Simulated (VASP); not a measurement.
# AlN (P6_3mc) in VASP: notebook, part 2 of 2

VASP 6.6.1. Earlier steps stand in the parts before.

## 4. Single point, PBE

This run uses another cell than the first one, of 10.43 Å³/atom.

File INCAR:

```
SYSTEM = AlN
PREC = Accurate
ENCUT = 600
EDIFF = 1E-6
ISMEAR = 0
SIGMA = 0.05
LREAL = .False.
LASPH = .True.
NELM = 120
ALGO = Normal
ISIF = 2
LWAVE = .False.
LCHARG = .False.
GGA = PE
NBANDS = 16
GGA_COMPAT = .False.
```

File KPOINTS:

```
regular mesh
0
Gamma
  8 8 6
  0 0 0
```

File POSCAR:

```
AlN
1.0
    3.1107606290      0.0000000000      0.0000000000
   -1.5553803145      2.6939977298      0.0000000000
    0.0000000000      0.0000000000      4.9787706144
Al N
2 2
Direct
    0.3333333333      0.6666666667      0.0015708995
    0.6666666667      0.3333333333      0.5015708995
    0.3333333333      0.6666666667      0.3834291005
    0.6666666667      0.3333333333      0.8834291005
```

Launch:

```sh
cat potpaw_PBE.64/Al/POTCAR potpaw_PBE.64/N/POTCAR > POTCAR
mpirun -np 1 vasp_std > vasp.out
```

Wall time 52 s (1 thread of Intel Xeon 8259CL, shared host); peak memory 0.18 GiB.

Results (log left out):

```
Free energy            : -29.7737 eV
Pressure               : 3.7 GPa
Largest force          : 0.006 eV/Å
Band gap on the k mesh : 4.21 eV
```

Forces on the atoms (eV/Å):
```
Al   0.000  0.000 -0.006
Al   0.000  0.000 -0.006
N    0.000  0.000  0.006
N    0.000  0.000  0.006
```

Stress tensor (GPa, compression positive):
```
3.63 0.00 0.00
0.00 3.63 0.00
0.00 0.00 3.84
```

Levels at points of the mesh, in eV from the valence-band top:
```tsv
k point	band 6	band 7	band 8	band 9	band 10	band 11
(0.00, 0.00, 0.00)	-0.22	-0.22	0.00	4.21	6.66	10.62
(0.50, 0.00, 0.00)	-2.10	-1.78	-0.70	5.81	5.81	8.19
(0.00, 0.00, 0.50)	-0.56	-0.56	-0.56	6.47	6.47	10.33
(0.50, 0.00, 0.50)	-1.48	-1.37	-1.37	5.31	5.31	9.26
```

Caveat: the cell stands under pressure. A k mesh can miss the band edges.

## 5. Single point, PBE+D4

This run uses another cell than the first one, of 10.43 Å³/atom.

File INCAR:

```
PREC = Accurate
ENCUT = 600
EDIFF = 1E-6
ISMEAR = 0
SIGMA = 0.05
LREAL = False
LASPH = True
NELM = 120
ALGO = Normal
ISIF = 2
LWAVE = False
LCHARG = True
GGA = PE
IVDW = 13
LELF = True
LVHAR = True
NBANDS = 16
GGA_COMPAT = False
```

File KPOINTS:

```
regular mesh
0
Gamma
  8 8 6
```

POSCAR is that of step 4.

Launch:

```sh
cat potpaw_PBE.64/Al/POTCAR potpaw_PBE.64/N/POTCAR > POTCAR
mpirun -np 1 vasp_std > vasp.out
```

It took 61 s on 1 thread of Intel Xeon 8259CL, shared host; peak memory 0.18 GiB.

The run converged. Its results:

| Item | Value |
| --- | --- |
| Free energy | -31.0015 eV |
| Pressure | -1.0 GPa |
| Largest force | 0.006 eV/Å |
| Band gap on the k mesh | 4.21 eV |
| Dispersion energy per atom | -0.307 eV |

Forces in eV/Å, atoms in the order of the input:
```
Al   0.000  0.000 -0.006
Al   0.000  0.000 -0.006
N    0.000  0.000  0.006
N    0.000  0.000  0.006
```

Stress tensor (GPa, compression positive):
```
-1.09  0.00  0.00
 0.00 -1.09  0.00
 0.00  0.00 -0.81
```

Levels at points of the mesh, in eV from the valence-band top:
```
           k point  band 4  band 5  band 6  band 7  band 8  band 9  band 10  band 11  band 12  band 13
(0.00, 0.00, 0.00)   -0.87   -0.87   -0.22   -0.22    0.00    4.21     6.66    10.62    11.15    11.15
(0.50, 0.00, 0.00)   -4.17   -3.35   -2.10   -1.78   -0.70    5.81     5.81     8.19    10.28    10.91
(0.00, 0.00, 0.50)   -3.33   -0.56   -0.56   -0.56   -0.56    6.47     6.47    10.33    10.33    11.47
(0.50, 0.00, 0.50)   -5.61   -1.48   -1.48   -1.37   -1.37    5.31     5.31     9.26     9.26    11.83
```

## 6. Single point, PBE+D4 (10.61 Å³/atom)

This run uses another cell than the first one, of 10.61 Å³/atom.

File INCAR:

```
  ALGO = Normal
  EDIFF = 1E-6
  ENCUT = 600
  GGA = PE
  GGA_COMPAT = F
  ISIF = 2
  ISMEAR = 0
  IVDW = 13
  LASPH = T
  LCHARG = T
  LELF = T
  LREAL = F
  LVHAR = T
  LWAVE = F
  NBANDS = 16
  NELM = 120
  PREC = Accurate
  SIGMA = 0.05
```

File KPOINTS:

```
k-points
0
Gamma
  8 8 6
```

File POSCAR:

```
AlN
1.0
    3.1267890737      0.0000000000      0.0000000000
   -1.5633945368      2.7078787701      0.0000000000
    0.0000000000      0.0000000000      5.0108922992
Al N
2 2
Direct
    0.3333333333      0.6666666667      0.0016839968
    0.6666666667      0.3333333333      0.5016839968
    0.3333333333      0.6666666667      0.3833160032
    0.6666666667      0.3333333333      0.8833160032
```

Potentials or basis: VASP PAW PBE potentials, release 64 (Al, N).

Launch:

```sh
cat potpaw_PBE.64/Al/POTCAR potpaw_PBE.64/N/POTCAR > POTCAR
mpirun -np 1 vasp_std > vasp.out
```

Run time: 56 s. Hardware: 1 thread of Intel Xeon 8259CL, shared host; peak memory 0.19 GiB.

The run converged. Its results:

| Property | Result |
| --- | --- |
| Free energy | -30.9908 eV |
| Pressure | -4.2 GPa |
| Band gap on the k mesh | 4.07 eV |
| Dispersion energy per atom | -0.302 eV |

Stress tensor (GPa, compression positive):
```
-4.26  0.00  0.00
 0.00 -4.26  0.00
 0.00  0.00 -4.12
```

Levels at points of the mesh, in eV from the valence-band top:
| k point | band 6 | band 7 | band 8 | band 9 | band 10 | band 11 |
| --- | --- | --- | --- | --- | --- | --- |
| (0.00, 0.00, 0.00) | -0.21 | -0.21 | 0.00 | 4.07 | 6.53 | 10.49 |
| (0.50, 0.00, 0.00) | -2.06 | -1.75 | -0.69 | 5.77 | 5.77 | 8.05 |
| (0.00, 0.00, 0.50) | -0.54 | -0.54 | -0.54 | 6.34 | 6.34 | 10.19 |
| (0.50, 0.00, 0.50) | -1.45 | -1.35 | -1.35 | 5.26 | 5.26 | 9.16 |

Caveat: the cell stands under tension. A k mesh can miss the band edges.

## 7. The runs side by side

```tsv
level	cell	gap on the mesh (eV)	pressure (GPa)	largest force (eV/Å)
revPBE	a = 3.105, b = 3.105, c = 4.964 Å, angles 90.0, 90.0, 120.0°, 4 atoms, atomic positions A	4.30	7.6	0.01
PBE	a = 3.111, b = 3.111, c = 4.978 Å, angles 90.0, 90.0, 120.0°, 4 atoms, atomic positions B	4.17	3.7	0.18
PBE	a = 3.111, b = 3.111, c = 4.979 Å, angles 90.0, 90.0, 120.0°, 4 atoms, atomic positions C	4.21	3.7	0.01
PBE+D4	a = 3.111, b = 3.111, c = 4.979 Å, angles 90.0, 90.0, 120.0°, 4 atoms, atomic positions C	4.21	-1.0	0.01
PBE+D4	a = 3.127, b = 3.127, c = 5.011 Å, angles 90.0, 90.0, 120.0°, 4 atoms, atomic positions D	4.07	-4.2	-
```

Alike in all rows: task single point; potentials or basis VASP PAW PBE potentials, release 64 (Al, N); no spin polarisation; k mesh 8 × 8 × 6; cutoff (eV) 600; smearing gaussian 0.05 eV.

Caveats: the cell stands under pressure (at least some runs); the PAW data sets were made with another functional, which shifts forces and pressure a little (at least some runs); the cell stands under tension (at least some runs).

Absolute energies hang on the potentials; compare differences alone.

## 8. Comparison with measurements

Step 5. Against the measured gap of AlN, 6.034 eV (an exciton energy, a little under the gap; 10 K; quoted in “Self-assembly of well-separated AlN nanowires directly on sputtered metallic TiN films”, 2019, arxiv:1910.07391), the calculated 4.21 eV is off by -1.82 eV. 2 values of this kind are on record (6.034 to 6.0343 eV); this one was drawn at random. The value is that of PBE+D4 on a finite k mesh, which can miss the band edges, without temperature or zero-point motion. Semilocal functionals fall short of measured gaps as a rule.
